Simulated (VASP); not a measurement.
# Si (P6_3/mmc) in VASP: notebook, part 2 of 2

VASP 6.6.1. Earlier steps stand in the parts before.

### 3 Single point, HSE06 (uniaxial z strain -2.0%)

File POSCAR:

```
Si
1.0
    3.8321295590      0.0000000000      0.0000000000
   -1.9160647795      3.3187215487      0.0000000000
    0.0000000000      0.0000000000      6.2143925232
Si
4
Direct
    0.3333333333      0.6666666667     -0.0007260863
    0.6666666667      0.3333333333      0.4992739137
    0.3333333333      0.6666666667      0.3757260863
    0.6666666667      0.3333333333      0.8757260863
```

File INCAR.step1:

```
SYSTEM = Si
PREC = Accurate ; ENCUT = 520
EDIFF = 1E-5 ; ISMEAR = 0
SIGMA = 0.01 ; LREAL = .False.
LASPH = .True. ; NELM = 100
ALGO = Normal ; ISIF = 2
LWAVE = .True. ; LCHARG = .False.
NBANDS = 16 ; GGA = PE
```

File INCAR.step2:

```
SYSTEM = Si
PREC = Accurate ; ENCUT = 520
EDIFF = 1E-6 ; ISMEAR = 0
SIGMA = 0.01 ; LREAL = .False.
LASPH = .True. ; NELM = 100
ALGO = Normal ; ISIF = 2
LWAVE = .False. ; LCHARG = .False.
GGA = PE ; LHFCALC = .True.
HFSCREEN = 0.2079 ; PRECFOCK = Normal
NBANDS = 16 ; ISTART = 1
```

File KPOINTS:

```
Automatic mesh
0
Gamma
  6 6 4
  0 0 0
```

Potentials or basis: VASP PAW PBE potentials, release 64 (Si).

The run is started by

```bash
$ cat potpaw_PBE.64/Si/POTCAR > POTCAR
$ cp INCAR.step1 INCAR
$ mpirun -np 1 vasp_std > vasp.out
$ cp INCAR.step2 INCAR
$ mpirun -np 1 vasp_std > vasp.out
```

OUTCAR:

```text
SYSTEM = Si
   PREC = Accurate
   ENCUT = 520
   EDIFF = 1E-6
   ISMEAR = 0
   LREAL = .False.
   LASPH = .True.
   NELM = 100
   ISIF = 2
   GGA = PE
   LHFCALC = .True.
   HFSCREEN = 0.2079
   PRECFOCK = Normal
   ISTART = 1

 ion  position               nearest neighbor table
   1  0.333  0.667  0.999-   3 2.34   4 2.34   4 2.34   4 2.34
   2  0.667  0.333  0.499-   4 2.34   3 2.34   3 2.34   3 2.34
   3  0.333  0.667  0.376-   1 2.34   2 2.34   2 2.34   2 2.34
   4  0.667  0.333  0.876-   2 2.34   1 2.34   1 2.34   1 2.34

  LATTYP: Found a hexagonal cell.
 ALAT       =     3.8321295590
 C/A-ratio  =     1.6216551209

  Lattice vectors:

 A1 = (   3.8321295590,   0.0000000000,   0.0000000000)
 A2 = (  -1.9160647795,   3.3187215487,   0.0000000000)
 A3 = (   0.0000000000,   0.0000000000,   6.2143925232)

Analysis of symmetry for initial positions (statically):
=====================================================================
 Subroutine PRICEL returns:
 Original cell was already a primitive cell.

 Routine SETGRP: Setting up the symmetry group for a
 hexagonal supercell.

 Subroutine GETGRP returns: Found 24 space group operations
 (whereof  6 operations were pure point group operations)
 out of a pool of 24 trial point group operations.

The static configuration has the point symmetry C_3v.
 The point group associated with its full space group is D_6h.

Analysis of symmetry for dynamics (positions and initial velocities):
=====================================================================
 Subroutine PRICEL returns:
 Original cell was already a primitive cell.

 Routine SETGRP: Setting up the symmetry group for a
 hexagonal supercell.

 Subroutine GETGRP returns: Found 24 space group operations
 (whereof  6 operations were pure point group operations)
 out of a pool of 24 trial point group operations.

The dynamic configuration has the point symmetry C_3v.
 The point group associated with its full space group is D_6h.

 Subroutine INISYM returns: Found 24 space group operations
 (whereof  6 operations are pure point group operations),
 and found     1 'primitive' translations

----------------------------------------------------------------------------------------

                                     Primitive cell

  volume of cell :      79.0332

  direct lattice vectors                    reciprocal lattice vectors
     3.832129559  0.000000000  0.000000000     0.260951511  0.150660425  0.000000000
    -1.916064780  3.318721549  0.000000000     0.000000000  0.301320851  0.000000000
     0.000000000  0.000000000  6.214392523     0.000000000  0.000000000  0.160916774

  length of vectors
     3.832129559  3.832129559  6.214392523     0.301320851  0.301320851  0.160916774

  position of ions in fractional coordinates (direct lattice)
     0.333333333  0.666666667  0.999273914
     0.666666667  0.333333333  0.499273914
     0.333333333  0.666666667  0.375726086
     0.666666667  0.333333333  0.875726086

  ion indices of the primitive-cell ions
   primitive index   ion index
[... 37 lines left out ...]
  0.166667  0.166667  0.000000      6.000000
  0.333333  0.166667  0.000000     12.000000
[... 13 lines left out ...]
  0.333333  0.166667  0.500000     12.000000
  0.333333  0.333333  0.500000      2.000000
   k-points           NKPTS =     21   k-points in BZ     NKDIM =    144   number of bands    NBANDS=     16
   number of dos      NEDOS =    301   number of ions     NIONS =      4
   total plane-waves  NPLWV =  43200
   dimension x,y,z NGX =    30 NGY =   30 NGZ =   48
   dimension x,y,z NGXF=    60 NGYF=   60 NGZF=   96
   ions per type =               4
   NGX,Y,Z   is equivalent  to a cutoff of  13.01, 13.01, 12.84 a.u.
   NGXF,Y,Z  is equivalent  to a cutoff of  26.03, 26.03, 25.68 a.u.
 SYSTEM =  Si
   PREC   = accura    normal or accurate (medium, high low for compatibility)
   ISTART =      1    job   : 0-new  1-cont  2-samecut
   ICHARG =      0    charge: 1-file 2-atom 10-const
   ISPIN  =      1    spin polarized calculation?
   LNONCOLLINEAR =      F non collinear calculations
   LSORBIT =      F    spin-orbit coupling
   LASPH  =      T    aspherical Exc in radial PAW
   ENCUT  =  520.0 eV  38.22 Ry    6.18 a.u.   7.13  7.13 11.55*2*pi/ulx,y,z
   NELM   =    100;   NELMIN=  2; NELMDL=  0     # of ELM steps
   EDIFF  = 0.1E-05   stopping-criterion for ELM
   LREAL  =      F    real-space projection
   EDIFFG = 0.1E-04   stopping-criterion for IOM
   NSW    =      0    number of steps for IOM
   IBRION =     -1    ionic relax: 0-MD 1-quasi-New 2-CG
   NFREE  =      0    steps in history (QN), initial steepest desc. (CG)
   ISIF   =      2    stress and relaxation
   ISYM   =      3    0-nonsym 1-usesym 2-fastsym
   POTIM  = 0.5000    time-step for ionic-motion
   TEBEG  =    0.0;   TEEND  =   0.0 temperature during run
   PSTRESS=    0.0 pullay stress
   NELECT =      16.0000    total number of electrons
   NUPDOWN=      -1.0000    fix difference up-down
   EMIN   =  10.00;   EMAX   =-10.00  energy-range for DOS
   EFERMI =   0.00;   METHOD = LEGACY
   ISMEAR =     0;   SIGMA  =   0.01  broadening in eV -4-tet -1-fermi 0-gaus
   EFERMI_NEDOS =   21; number of points for ismear=-14 and -15
   IALGO  =     38    algorithm
   IMIX   =      1    mixing-type and parameters
     AMIX     =   0.40;   BMIX     =  1.00
     AMIX_MAG =   1.60;   BMIX_MAG =  1.00
  volume/ion in A,a.u.               =      19.76       133.34
  Fermi-wavevector in a.u.,A,eV,Ry     =   0.961269  1.816535 12.572301  0.924038
  Thomas-Fermi vector in A             =   2.090626
   LORBIT       =      0    0 simple, 1 ext, 2 COOP (PROOUT), +10 PAW based schemes
   GGA     = PE    functional components
   LHFCALC =     T    Hartree Fock is set to
   PRECFOCK=normal    Normal, Fast or Accurate (Low or Medium for compatibility)
   ENCUT4O =  -1.0   cutoff for four orbital integrals eV
   NKREDX  =     1    reduce k-point grid by
   NKREDY  =     1    reduce k-point grid by
   NKREDZ  =     1    reduce k-point grid by
   AEXX    =    0.2500 exact exchange contribution
   HFSCREEN=    0.2079 screening length (either q_TF or 0.3 A-1)
   HFSCREENC=   0.2079 screening length for correlation (either q_TF or 0.3 A-1)
   ENCUTFOCK=  -1.0 apply spherical cutoff to Coloumb kernel
   IVDW    =     0    specifies the selected vdW correction
   LEPSILON=     F    determine dielectric tensor
   LRPA    =     F    only Hartree local field effects (RPA)
 non-spin polarized calculation
 Gauss-broadening in eV      SIGMA  =   0.01
  energy-cutoff  :      520.00
  volume of cell :       79.03
 maximum number of plane-waves:      2156
 NGX is ok and might be reduce to    30

 number of electron      16.0000000 magnetization

 Free energy of the ion-electron system (eV)
  ---------------------------------------------------
  ext. energy  EPLUGINS =         0.00000000
  ---------------------------------------------------
  free energy    TOTEN  =       -25.01941433 eV

  energy without entropy =      -25.01941433  energy(sigma->0) =      -25.01941433

 E-fermi :   5.9305     XC(G=0):  -7.8814

 val. band max:        5.8609829996   @ k =   0.0000   0.0000   0.0000
 cond. band min:       6.7316508417   @ k =   0.5000  -0.0000   0.0000
 fundamental gap:      0.8706678420
 Fermi energy:         5.9305009246

 k-point     1 :       0.0000    0.0000    0.0000
  band No.  band energies     occupation
      1      -7.7965      2.00000
      2      -5.0929      2.00000
      3      -2.1602      2.00000
      4       4.0751      2.00000
      5       4.0751      2.00000
      6       5.6341      2.00000
[... 376 lines left out ...]
      3      -2.4091      2.00000
      4      -2.4091      2.00000
      5       0.9186      2.00000
      6       0.9186      2.00000
[... 8 lines left out ...]
     15      12.9912      0.00000
     16      12.9912      0.00000

------------------------ aborting loop because EDIFF is reached ----------------------------------------

  FORCE on cell =-STRESS in cart. coord.  units (eV):
  Direction    XX          YY          ZZ          XY          YZ          ZX
  --------------------------------------------------------------------------------------
  -------------------------------------------------------------------------------------
  Total        0.1817966      0.1817966      1.9208777      0.0000000      0.0000000      0.0000000
  in kB        3.6854166      3.6854166     38.9404180      0.0000000      0.0000000      0.0000000
  external PRESSURE =      15.4370837 kB  Pullay stress =       0.0000000 kB

 VOLUME and BASIS-vectors are now :
 -----------------------------------------------------------------------------
  energy-cutoff  :      520.00
  volume of cell :       79.03
      direct lattice vectors                 reciprocal lattice vectors
     3.832129559  0.000000000  0.000000000     0.260951511  0.150660425  0.000000000
    -1.916064780  3.318721549  0.000000000     0.000000000  0.301320851  0.000000000
     0.000000000  0.000000000  6.214392523     0.000000000  0.000000000  0.160916774

 POSITION                                       TOTAL-FORCE (eV/Angst)
 -----------------------------------------------------------------------------------
     -0.00000      2.21248      6.20988        -0.000000     -0.000000     -0.021840
      1.91606      1.10624      3.10268         0.000000      0.000000     -0.021840
     -0.00000      2.21248      2.33491        -0.000000     -0.000000      0.021840
      1.91606      1.10624      5.44211        -0.000000      0.000000      0.021840
 -----------------------------------------------------------------------------------
    total drift:                                0.000000      0.000000      0.000000

  FREE ENERGIE OF THE ION-ELECTRON SYSTEM (eV)
  ---------------------------------------------------
  free  energy   TOTEN  =       -25.0194143277 eV

  energy  without entropy=      -25.0194143277  energy(sigma->0) =      -25.01941433
```

Wall time 54 min (1 thread of Oxide Virtual Turin-like, shared host); peak memory 0.29 GiB.

What came out:

- Free energy: -25.0194 eV
- Pressure: 1.5 GPa
- Largest force: 0.022 eV/Å
- Band gap on the k mesh: 0.87 eV (least direct gap 1.54 eV)

Forces in eV/Å, atoms in the order of the input:
```
Si   0.000  0.000 -0.022
Si   0.000  0.000 -0.022
Si   0.000  0.000  0.022
Si   0.000  0.000  0.022
```

Stress tensor (GPa, compression positive):
```
0.37 0.00 0.00
0.00 0.37 0.00
0.00 0.00 3.89
```

Caveat: the cell differs from its parent crystal (uniaxial z strain -2.0%); the PAW data sets were made with another functional, which shifts forces and pressure a little.

### 4 Single point, HSE06 (uniaxial z strain +3.0%)

File POSCAR:

```
Si
1.0
    3.8321295590      0.0000000000      0.0000000000
   -1.9160647795      3.3187215487      0.0000000000
    0.0000000000      0.0000000000      6.5314533663
Si
4
Direct
    0.3333333333      0.6666666667      0.0019979611
    0.6666666667      0.3333333333      0.5019979611
    0.3333333333      0.6666666667      0.3730020389
    0.6666666667      0.3333333333      0.8730020389
```

Edit INCAR.step1 of step 3 so:

```diff
@@ -7,2 +7,2 @@
 LWAVE = .True. ; LCHARG = .False.
-NBANDS = 16 ; GGA = PE
+GGA = PE ; NBANDS = 16
```

Edit INCAR.step2 of step 3 so:

```diff
@@ -9,2 +9,2 @@
 HFSCREEN = 0.2079 ; PRECFOCK = Normal
-NBANDS = 16 ; ISTART = 1
+ISTART = 1 ; NBANDS = 16
```

KPOINTS is that of step 3.

Potentials or basis: VASP PAW PBE potentials, release 64 (Si).

The run is started by

```bash
$ cat potpaw_PBE.64/Si/POTCAR > POTCAR
$ cp INCAR.step1 INCAR
$ mpirun -np 1 vasp_std > vasp.out
$ cp INCAR.step2 INCAR
$ mpirun -np 1 vasp_std > vasp.out
```

OUTCAR:

```text
SYSTEM = Si
   PREC = Accurate
   ENCUT = 520
   EDIFF = 1E-6
   ISMEAR = 0
   LREAL = .False.
   LASPH = .True.
   NELM = 100
   ISIF = 2
   GGA = PE
   LHFCALC = .True.
   HFSCREEN = 0.2079
   PRECFOCK = Normal
   ISTART = 1

 ion  position               nearest neighbor table
   1  0.333  0.667  0.002-   4 2.37   4 2.37   4 2.37   3 2.42
   2  0.667  0.333  0.502-   3 2.37   3 2.37   3 2.37   4 2.42
   3  0.333  0.667  0.373-   2 2.37   2 2.37   2 2.37   1 2.42
   4  0.667  0.333  0.873-   1 2.37   1 2.37   1 2.37   2 2.42

  LATTYP: Found a hexagonal cell.
 ALAT       =     3.8321295590
 C/A-ratio  =     1.7043926271

  Lattice vectors:

 A1 = (   3.8321295590,   0.0000000000,   0.0000000000)
 A2 = (  -1.9160647795,   3.3187215487,   0.0000000000)
 A3 = (   0.0000000000,   0.0000000000,   6.5314533663)

Analysis of symmetry for initial positions (statically):
=====================================================================
 Subroutine PRICEL returns:
 Original cell was already a primitive cell.

[... 179 lines left out ...]

 E-fermi :   5.5184     XC(G=0):  -7.7357

 val. band max:        5.4350626133   @ k =   0.0000   0.0000   0.0000
 cond. band min:       6.5730892878   @ k =   0.5000   0.0000   0.0000
 fundamental gap:      1.1380266744
 Fermi energy:         5.5184185489

 k-point     1 :       0.0000    0.0000    0.0000
  band No.  band energies     occupation
      1      -7.9207      2.00000
      2      -5.6409      2.00000
      3      -2.4513      2.00000
      4       3.9544      2.00000
      5       3.9544      2.00000
      6       4.8672      2.00000
[... 376 lines left out ...]
      3      -2.6914      2.00000
      4      -2.6914      2.00000
      5       0.6506      2.00000
      6       0.6506      2.00000
[... 8 lines left out ...]
     15      12.7020      0.00000
     16      12.7020      0.00000

------------------------ aborting loop because EDIFF is reached ----------------------------------------

  FORCE on cell =-STRESS in cart. coord.  units (eV):
  Direction    XX          YY          ZZ          XY          YZ          ZX
  --------------------------------------------------------------------------------------
  -------------------------------------------------------------------------------------
  Total       -0.6887500     -0.6887500     -3.6656304      0.0000000     -0.0000000      0.0000000
  in kB      -13.2846890    -13.2846890    -70.7030960      0.0000000     -0.0000000      0.0000000
  external PRESSURE =     -32.4241580 kB  Pullay stress =       0.0000000 kB

 VOLUME and BASIS-vectors are now :
 -----------------------------------------------------------------------------
  energy-cutoff  :      520.00
  volume of cell :       83.07
      direct lattice vectors                 reciprocal lattice vectors
     3.832129559  0.000000000  0.000000000     0.260951511  0.150660425  0.000000000
    -1.916064780  3.318721549  0.000000000     0.000000000  0.301320851  0.000000000
     0.000000000  0.000000000  6.531453366     0.000000000  0.000000000  0.153105281

 POSITION                                       TOTAL-FORCE (eV/Angst)
 -----------------------------------------------------------------------------------
     -0.00000      2.21248      0.01305         0.000000     -0.000000     -0.018733
      1.91606      1.10624      3.27878        -0.000000      0.000000     -0.018733
     -0.00000      2.21248      2.43625         0.000000      0.000000      0.018733
      1.91606      1.10624      5.70197        -0.000000      0.000000      0.018733
 -----------------------------------------------------------------------------------
    total drift:                                0.000000      0.000000      0.000010

  FREE ENERGIE OF THE ION-ELECTRON SYSTEM (eV)
  ---------------------------------------------------
  free  energy   TOTEN  =       -24.9728179546 eV

  energy  without entropy=      -24.9728179546  energy(sigma->0) =      -24.97281795
```

OUTCAR.step1:

```text
SYSTEM = Si
   PREC = Accurate
   ENCUT = 520
   EDIFF = 1E-5
   ISMEAR = 0
   LREAL = .False.
   LASPH = .True.
   NELM = 100
[... 624 lines left out ...]
      1.91606      1.10624      3.27878         0.000000      0.000000      0.003202
     -0.00000      2.21248      2.43625        -0.000000     -0.000000     -0.003202
      1.91606      1.10624      5.70197        -0.000000      0.000000     -0.003202
 -----------------------------------------------------------------------------------
    total drift:                               -0.000000      0.000000      0.000005

  FREE ENERGIE OF THE ION-ELECTRON SYSTEM (eV)
  ---------------------------------------------------
  free  energy   TOTEN  =       -21.5936076709 eV

  energy  without entropy=      -21.5936076709  energy(sigma->0) =      -21.59360767
```

OSZICAR.step1:

```text
N       E                     dE             d eps       ncg     rms          rms(c)
DAV:   1     0.282179905337E+02    0.28218E+02   -0.59643E+03   672   0.819E+02
DAV:   2    -0.199684504693E+02   -0.48186E+02   -0.43191E+02   912   0.119E+02
DAV:   3    -0.219095278484E+02   -0.19411E+01   -0.19231E+01   928   0.228E+01
DAV:   4    -0.219325406261E+02   -0.23013E-01   -0.23006E-01   816   0.323E+00
DAV:   5    -0.219329424077E+02   -0.40178E-03   -0.40178E-03   928   0.407E-01    0.660E+00
DAV:   6    -0.216986365118E+02    0.23431E+00   -0.97940E-02   784   0.149E+00    0.400E+00
DAV:   7    -0.215906207427E+02    0.10802E+00   -0.20943E-01   784   0.226E+00    0.244E-01
DAV:   8    -0.215930537630E+02   -0.24330E-02   -0.16680E-02   800   0.684E-01    0.124E-01
DAV:   9    -0.215934092929E+02   -0.35553E-03   -0.63036E-04   880   0.147E-01    0.901E-02
DAV:  10    -0.215935951919E+02   -0.18590E-03   -0.19715E-04   784   0.701E-02    0.195E-02
DAV:  11    -0.215936052006E+02   -0.10009E-04   -0.17575E-05   856   0.223E-02    0.134E-02
DAV:  12    -0.215936076709E+02   -0.24704E-05   -0.28404E-06   424   0.975E-03
   1 F= -.21593608E+02 E0= -.21593608E+02  d E =-.180054E-23
```

Wall time 79 min (1 thread of Oxide Virtual Turin-like, shared host); peak memory 0.3 GiB.

What came out:

| Property | Result |
| --- | --- |
| Free energy | -24.9728 eV |
| Pressure | -3.2 GPa |
| Largest force | 0.019 eV/Å |
| Band gap on the k mesh | 1.14 eV (least direct gap 1.93 eV) |

Forces in eV/Å, atoms in the order of the input:
```
Si   0.000  0.000 -0.019
Si   0.000  0.000 -0.019
Si   0.000  0.000  0.019
Si   0.000  0.000  0.019
```

Stress tensor (GPa, compression positive):
```
-1.33  0.00  0.00
 0.00 -1.33  0.00
 0.00  0.00 -7.07
```

Caveat: the cell differs from its parent crystal (uniaxial z strain +3.0%); the stress differs along the axes, from -7 to -1 GPa; the PAW data sets were made with another functional, which shifts forces and pressure a little.

### 5 Overview

| cell | gap on the mesh (eV) | pressure (GPa) | largest force (eV/Å) |
| --- | --- | --- | --- |
| a = 3.832, b = 3.832, c = 6.278 Å, angles 90.0, 90.0, 120.0°, 4 atoms, uniaxial z strain -1.0% | 0.93 | 0.5 | 0.02 |
| a = 3.832, b = 3.832, c = 6.214 Å, angles 90.0, 90.0, 120.0°, 4 atoms, uniaxial z strain -2.0% | 0.87 | 1.5 | 0.02 |
| a = 3.832, b = 3.832, c = 6.531 Å, angles 90.0, 90.0, 120.0°, 4 atoms, uniaxial z strain +3.0% | 1.14 | -3.2 | 0.02 |

Alike in all rows: task single point; level HSE06; potentials or basis VASP PAW PBE potentials, release 64 (Si); no spin polarisation; k mesh 6 × 6 × 4; cutoff (eV) 520; smearing gaussian 0.01 eV.

Caveats: the PAW data sets were made with another functional, which shifts forces and pressure a little; the stress differs along the axes, from -7 to -1 GPa (at least some runs).

Absolute energies hang on the potentials; compare differences alone.
